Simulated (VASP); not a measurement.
# CuCl in VASP: single point with r2SCANh

Aim: the single point of CuCl with r2SCANh.

All numbers are computed with VASP 6.6.1; they aren't measurements. Logs are shortened: lines on timing, memory, paths and dates and some standing lists are left out, and cuts for length are marked.

### 1 The cell of the first run

The typed cell holds 2 atoms: a = 3.788 Å, b = 3.788 Å, c = 3.788 Å, α = 60.00°, β = 60.00°, γ = 60.00°.

### 2 Single point, r2SCANh

POSCAR

```
CuCl
1.0
    1.8942224161      1.0936298218      3.0929521867
   -1.8942224161      1.0936298218      3.0929521867
    0.0000000000     -2.1872596437      3.0929521867
Cu Cl
1 1
Direct
    0.9914879731      0.9914879731      0.9914879731
    0.2415120269      0.2415120269      0.2415120269
```

INCAR.step1

```
  ALGO = Normal
  EDIFF = 1E-5
  ENCUT = 580
  GGA = PE
  GGA_COMPAT = False
  ISIF = 2
  ISMEAR = 0
  KPAR = 4
  LASPH = True
  LCHARG = False
  LREAL = False
  LWAVE = True
  NBANDS = 16
  NELM = 120
  PREC = Accurate
  SIGMA = 0.01
```

INCAR.step2

```
  AEXX = 0.1
  ALGO = Normal
  EDIFF = 1E-6
  ENCUT = 580
  GGA_COMPAT = False
  ISIF = 2
  ISMEAR = 0
  ISTART = 1
  KPAR = 4
  LASPH = True
  LCHARG = False
  LHFCALC = True
  LMIXTAU = True
  LREAL = False
  LWAVE = False
  METAGGA = R2SCAN
  NBANDS = 16
  NELM = 120
  PREC = Accurate
  PRECFOCK = Normal
  SIGMA = 0.01
```

KPOINTS

```
k-points
0
Gamma
  6 6 6
```

Potentials or basis: VASP PAW PBE potentials, release 64 (Cu, Cl).

Run with:

```sh
$ cat potpaw_PBE.64/Cu/POTCAR potpaw_PBE.64/Cl/POTCAR > POTCAR
$ cp INCAR.step1 INCAR
$ mpirun -np 4 vasp_std > vasp.out
$ cp INCAR.step2 INCAR
$ mpirun -np 4 vasp_std > vasp.out
```

OUTCAR:

```text
AEXX = 0.1
   EDIFF = 1E-6
   ENCUT = 580
   ISIF = 2
   ISMEAR = 0
   ISTART = 1
   LASPH = True
   LHFCALC = True
   LREAL = False
   METAGGA = R2SCAN
   NELM = 120
   PREC = Accurate
   PRECFOCK = Normal

 ion  position               nearest neighbor table
   1  0.991  0.991  0.991-   2 2.32   2 2.32   2 2.32   2 2.32
   2  0.242  0.242  0.242-   1 2.32   1 2.32   1 2.32   1 2.32

  LATTYP: Found a trigonal (rhomboedric) cell.
 ALAT       =     3.7881998334
 COS(alpha) =     0.4999353237

  Lattice vectors:

 A1 = (   1.8942224161,   1.0936298218,   3.0929521867)
 A2 = (  -1.8942224161,   1.0936298218,   3.0929521867)
 A3 = (   0.0000000000,  -2.1872596437,   3.0929521867)

Analysis of symmetry for initial positions (statically):
=====================================================================
 Subroutine PRICEL returns:
 Original cell was already a primitive cell.

 Routine SETGRP: Setting up the symmetry group for a
 trigonal (rhombohedral) supercell.

 Subroutine GETGRP returns: Found  6 space group operations
 (whereof  6 operations were pure point group operations)
 out of a pool of 12 trial point group operations.

The static configuration has the point symmetry C_3v.

Analysis of symmetry for dynamics (positions and initial velocities):
=====================================================================
 Subroutine PRICEL returns:
 Original cell was already a primitive cell.

 Routine SETGRP: Setting up the symmetry group for a
 trigonal (rhombohedral) supercell.

 Subroutine GETGRP returns: Found  6 space group operations
 (whereof  6 operations were pure point group operations)
 out of a pool of 12 trial point group operations.

The dynamic configuration has the point symmetry C_3v.

 Subroutine INISYM returns: Found  6 space group operations
 (whereof  6 operations are pure point group operations),
 and found     1 'primitive' translations

----------------------------------------------------------------------------------------

                                     Primitive cell

  volume of cell :      38.4438

  direct lattice vectors                    reciprocal lattice vectors
     1.894222416  1.093629822  3.092952187     0.263960555  0.152397697  0.107771900
    -1.894222416  1.093629822  3.092952187    -0.263960555  0.152397697  0.107771900
     0.000000000 -2.187259644  3.092952187     0.000000000 -0.304795395  0.107771900

  length of vectors
[... 86 lines left out ...]
   IBRION =     -1    ionic relax: 0-MD 1-quasi-New 2-CG
   NFREE  =      0    steps in history (QN), initial steepest desc. (CG)
   ISIF   =      2    stress and relaxation
   ISYM   =      3    0-nonsym 1-usesym 2-fastsym
   POTIM  = 0.5000    time-step for ionic-motion
   TEBEG  =    0.0;   TEEND  =   0.0 temperature during run
   PSTRESS=    0.0 pullay stress
   NELECT =      18.0000    total number of electrons
   NUPDOWN=      -1.0000    fix difference up-down
   EMIN   =  10.00;   EMAX   =-10.00  energy-range for DOS
   EFERMI =   0.00;   METHOD = LEGACY
   ISMEAR =     0;   SIGMA  =   0.01  broadening in eV -4-tet -1-fermi 0-gaus
   EFERMI_NEDOS =   21; number of points for ismear=-14 and -15
   IALGO  =     38    algorithm
   IMIX   =      1    mixing-type and parameters
     AMIX     =   0.40;   BMIX     =  1.00
     AMIX_MAG =   1.60;   BMIX_MAG =  1.00
  volume/ion in A,a.u.               =      19.22       129.72
  Fermi-wavevector in a.u.,A,eV,Ry     =   1.271229  2.402274 21.987325  1.616023
  Thomas-Fermi vector in A             =   2.404173
   LORBIT       =      0    0 simple, 1 ext, 2 COOP (PROOUT), +10 PAW based schemes
   METAGGA = R2SCAN    functional components
   LHFCALC =     T    Hartree Fock is set to
   PRECFOCK=normal    Normal, Fast or Accurate (Low or Medium for compatibility)
   ENCUT4O =  -1.0   cutoff for four orbital integrals eV
   NKREDX  =     1    reduce k-point grid by
   NKREDY  =     1    reduce k-point grid by
   NKREDZ  =     1    reduce k-point grid by
   AEXX    =    0.1000 exact exchange contribution
   HFSCREEN=    0.0000 screening length (either q_TF or 0.3 A-1)
   HFSCREENC=   0.0000 screening length for correlation (either q_TF or 0.3 A-1)
   ENCUTFOCK=  -1.0 apply spherical cutoff to Coloumb kernel
   IVDW    =     0    specifies the selected vdW correction
   LEPSILON=     F    determine dielectric tensor
   LRPA    =     F    only Hartree local field effects (RPA)
 non-spin polarized calculation
 Gauss-broadening in eV      SIGMA  =   0.01
  energy-cutoff  :      580.00
  volume of cell :       38.44
 maximum number of plane-waves:      1243
 NGX is ok and might be reduce to    30
  NGX = 24; NGY = 24; NGZ = 24

 number of electron      17.9999992 magnetization

 Free energy of the ion-electron system (eV)
  ---------------------------------------------------
  ext. energy  EPLUGINS =         0.00000000
  ---------------------------------------------------
  free energy    TOTEN  =       -17.56395668 eV

  energy without entropy =      -17.56395668  energy(sigma->0) =      -17.56395668

 E-fermi :   3.4338     XC(G=0):  -9.2450

 val. band max:        3.3725809571   @ k =   0.0000   0.0000   0.0000
 cond. band min:       5.2691627734   @ k =   0.0000   0.0000   0.0000
 fundamental gap:      1.8965818163
 Fermi energy:         3.4337640815

 k-point     1 :       0.0000    0.0000    0.0000
  band No.  band energies     occupation
      1     -14.8940      2.00000
      2      -1.9200      2.00000
      3      -1.9200      2.00000
      4      -1.9193      2.00000
      5       1.6576      2.00000
      6       1.6576      2.00000
[... 433 lines left out ...]
      3      -2.4445      2.00000
      4      -2.0388      2.00000
      5       1.4748      2.00000
      6       1.5968      2.00000
[... 8 lines left out ...]
     15      18.8579      0.00000
     16      18.9806      0.00000

 [... further k-points ...]
[... 5 lines left out ...]
  --------------------------------------------------------------------------------------
  -------------------------------------------------------------------------------------
  Total        0.0932949      0.0932949      0.0930558      0.0000000     -0.0000000      0.0000000
  in kB        3.8881492      3.8881492      3.8781846      0.0000000     -0.0000000      0.0000000
  external PRESSURE =       3.8848277 kB  Pullay stress =       0.0000000 kB

 VOLUME and BASIS-vectors are now :
 -----------------------------------------------------------------------------
  energy-cutoff  :      580.00
  volume of cell :       38.44
      direct lattice vectors                 reciprocal lattice vectors
     1.894222416  1.093629822  3.092952187     0.263960555  0.152397697  0.107771900
    -1.894222416  1.093629822  3.092952187    -0.263960555  0.152397697  0.107771900
     0.000000000 -2.187259644  3.092952187     0.000000000 -0.304795395  0.107771900

 POSITION                                       TOTAL-FORCE (eV/Angst)
 -----------------------------------------------------------------------------------
      0.00000     -0.00000      9.19987         0.000000      0.000000     -0.000127
      0.00000     -0.00000      2.24096         0.000000     -0.000000      0.000127
 -----------------------------------------------------------------------------------
    total drift:                               -0.000112     -0.000091     -0.000235

  FREE ENERGIE OF THE ION-ELECTRON SYSTEM (eV)
  ---------------------------------------------------
  free  energy   TOTEN  =       -17.5639566794 eV

  energy  without entropy=      -17.5639566794  energy(sigma->0) =      -17.56395668
```

OSZICAR.step1:

```text
N       E                     dE             d eps       ncg     rms          rms(c)
DAV:   1     0.120961451511E+03    0.12096E+03   -0.92525E+03  1032   0.155E+03
DAV:   2     0.309733786174E+01   -0.11786E+03   -0.10809E+03  1128   0.280E+02
DAV:   3    -0.630906188246E+01   -0.94064E+01   -0.92715E+01  1312   0.806E+01
DAV:   4    -0.654193014125E+01   -0.23287E+00   -0.23266E+00  1280   0.122E+01
DAV:   5    -0.655170779861E+01   -0.97777E-02   -0.97771E-02  1448   0.280E+00    0.555E+00
DAV:   6    -0.641943983169E+01    0.13227E+00   -0.15149E+00  1248   0.337E+01    0.325E+00
DAV:   7    -0.633377250551E+01    0.85667E-01   -0.47639E-01  1096   0.188E+01    0.191E+00
DAV:   8    -0.633201776297E+01    0.17547E-02   -0.14846E-02  1600   0.121E+00    0.703E-01
DAV:   9    -0.633179751399E+01    0.22025E-03   -0.32523E-03  1328   0.156E+00    0.635E-02
DAV:  10    -0.633184324764E+01   -0.45734E-04   -0.46351E-04  1592   0.411E-01    0.365E-02
DAV:  11    -0.633189342870E+01   -0.50181E-04   -0.93584E-05  1416   0.120E-01    0.180E-02
DAV:  12    -0.633189149589E+01    0.19328E-05   -0.29919E-06  1024   0.291E-02
   1 F= -.63318915E+01 E0= -.63318915E+01  d E =-.758235E-14
```

Run time: 22 min. Hardware: 4 MPI ranks of Intel Xeon Platinum 8259CL at 2.50GHz (Skylake/Cascade Lake), shared host; peak memory 0.2 GiB.

Results:

| Quantity | Value |
| --- | --- |
| Free energy | -17.5640 eV |
| Pressure | 0.4 GPa |
| Band gap on the k mesh | 1.90 eV |

Levels at points of the mesh, in eV from the valence-band top:
```csv
k point,band 5,band 6,band 7,band 8,band 9,band 10,band 11,band 12,band 13,band 14
"(0.00, 0.00, 0.00)",-1.71,-1.71,0.00,0.00,0.00,1.90,8.22,8.22,8.22,13.32
"(0.50, 0.00, 0.00)",-1.64,-1.64,-1.59,-0.65,-0.65,4.35,8.28,8.59,8.59,13.52
"(0.50, 0.50, 0.00)",-1.85,-1.53,-1.52,-1.30,-1.30,4.54,5.92,10.42,13.00,13.00
"(0.50, 0.50, 0.50)",-1.64,-1.64,-1.59,-0.65,-0.65,4.35,8.28,8.59,8.59,13.52
```

Caveat: the PAW data sets were made with another functional, which shifts forces and pressure a little.
